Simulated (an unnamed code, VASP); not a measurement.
# Two plane-wave programs on In2As2F

The input INCAR:

```
PREC = Accurate
ENCUT = 520
EDIFF = 1E-6
ISMEAR = 0
SIGMA = 0.1
LREAL = F
LASPH = T
NELM = 80
ALGO = Normal
ISIF = 2
LWAVE = F
LCHARG = F
LDIPOL = T
IDIPOL = 3
DIPOL = 0.5 0.5 0.331
GGA = PE
IVDW = 12
NBANDS = 30
```

The input KPOINTS:

```
Automatic mesh
0
Gamma
  6 6 1
```

POSCAR

```
In2As2F
1.0
    4.3220706728      0.0000000000      0.0000000000
   -2.1610353364      3.7430229996      0.0000000000
    0.0000000000      0.0000000000     21.7386927254
As In F
2 2 1
Direct
    0.0000000000      0.0000000000      0.1840037048
    0.3333333333      0.6666666667      0.3557112061
    0.3333333333      0.6666666667      0.2245875152
    0.6666666667      0.3333333333      0.3881876814
    0.6666666667      1.2222222222      0.5031899969
```

Input for the unnamed code:

```yaml
crystal:
  lattice:
    - [4.3220706728, 0.0, 0.0]
    - [-2.1610353364, 3.7430229996, 0.0]
    - [0.0, 0.0, 21.7386927254]
  atoms:
    - { symbol: As, position: [0.0, 0.0, 0.1840037048] }
    - { symbol: In, position: [0.3333333333, 0.6666666667, 0.2245875152] }
    - { symbol: As, position: [0.3333333333, 0.6666666667, 0.3557112061] }
    - { symbol: In, position: [0.6666666667, 0.3333333333, 0.3881876814] }
    - { symbol: F, position: [0.6666666667, 1.2222222222, 0.5031899969] }
basis:
  ecutwfc: 420
kpoints:
  mp_grid: { grid: [6, 6, 1] }
hamiltonian:
  xc: pbe
  pseudopotentials: { kind: paw, paw: { folder: soft_1 } }
  dispersion: d3bj
scf:
  occupations: { method: gaussian, width: 0.1 }
output:
  forces: true
  eigenvalues: true
efield:
  axis: 3
  dipole_correction: true
  ramp_width: 0.04
```

Alike in both runs: task single point; functional PBE; dispersion D3(BJ); k mesh 6 × 6 × 1; occupations gaussian, width 0.1 eV; no spin polarisation.

|  | VASP | unnamed code |
| --- | --- | --- |
| version | VASP 6.6.1 | unnamed code |
| potentials or method | VASP PAW PBE potentials, release 64 (As, In_d, F) | scalar-relativistic, plane waves, PAW |
| plane-wave cutoff (eV) | 520 | 420 |
| valence electrons in the cell | 43 | 63 |

|  | VASP | unnamed code | unnamed code less VASP |
| --- | --- | --- | --- |
| gap on the k mesh at the Fermi level (eV) | none | none | - |
| rms of the force components (eV/Å) | 0.973 | 0.978 | +0.0049 |

A gap of «none» marks a metal or a gap that the smearing closes. VASP's potentials hold 43 valence electrons a cell and the unnamed code's 63, so a difference there can come from the potentials and not from the codes.

Run times:

- unnamed code: 32 s of wall time on 1 thread of an Arm Neoverse V2, started by `dft run input.yaml --threads 1 --pin off --max-ram 3072MiB --backend cpu --events-out ev --progress --plain --runs-dir out`.

Each time is that of a single run on a shared host, so it is rough. A run may also have computed things that aren't shown. The unnamed code was a development build.
